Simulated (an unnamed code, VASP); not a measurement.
# Two plane-wave programs on Ir

The input INCAR:

```
ALGO = Normal ; EDIFF = 1E-6
ENCUT = 560 ; GGA_COMPAT = False
ISIF = 2 ; ISMEAR = 0
LASPH = True ; LCHARG = False
LREAL = False ; LWAVE = False
NBANDS = 14 ; NELM = 120
PREC = Accurate ; SIGMA = 0.15
```

Contents of KPOINTS:

```
k-points
0
Gamma
  22 22 22
```

File POSCAR:

```
Ir
1.0
   -0.0095985000      1.9197000000      1.9197000000
    1.9197000000     -0.0095985000      1.9197000000
    1.9101015000      1.9101015000      0.0000000000
Ir
1
Direct
    0.0000000000      0.0000000000      0.0000000000
```

Input for the unnamed code:

```yaml
crystal:
  lattice:
    - [-0.0095985, 1.9197, 1.9197]
    - [1.9197, -0.0095985, 1.9197]
    - [1.9101015, 1.9101015, 0.0]
  atoms:
    - { symbol: Ir, position: [0.0, 0.0, 0.0] }
basis:
  ecutwfc: 420
kpoints:
  mp_grid: { grid: [22, 22, 22] }
hamiltonian:
  xc: lda
scf:
  occupations: { method: gaussian, width: 0.15 }
output:
  forces: true
  stress: true
  eigenvalues: true
```

Change from the starting cell: strain -0.0100 x Voigt [0, 0, 0, 0, 0, 1], atoms carried along.

Alike in both runs: task single point; functional LDA; k mesh 22 × 22 × 22; occupations gaussian, width 0.15 eV; no spin polarisation.

|  | VASP | unnamed code |
| --- | --- | --- |
| version | VASP 6.6.1 | unnamed code |
| potentials or method | VASP PAW LDA potentials, release 64 (Ir_sv_GW) | scalar-relativistic, plane waves, PAW |
| plane-wave cutoff (eV) | 560 | 420 |
| valence electrons in the cell | 17 | 17 |

The unnamed code gave:

| Property | Result |
| --- | --- |
| gap on the k mesh at the Fermi level (eV) | none |
| pressure (GPa) | -8.4 |
| traceless stress, the component that is largest in VASP (GPa) | 2.67 |

Task: Estimate VASP's values.

Result: gap on the k mesh at the Fermi level (eV): none; pressure (GPa): -8.8; traceless stress, the component that is largest in VASP (GPa): 2.68.

LDA's correlation is that of Perdew and Zunger in VASP and of Perdew and Wang (1992) in the unnamed code. A gap of «none» marks a metal or a gap that the smearing closes.

Spin-orbit coupling is off throughout.

Time and hardware:

- unnamed code: 15 s of wall time on 1 thread (processor not recorded), started by `dft run input.yaml --threads 1 --pin off --max-ram 1228MiB --backend cpu --events-out ev --progress --plain --runs-dir out`.

Each time is that of a single run on a shared host, so it is rough. A run may also have computed things that aren't shown. The unnamed code was a development build. These times show the scale of the cost.
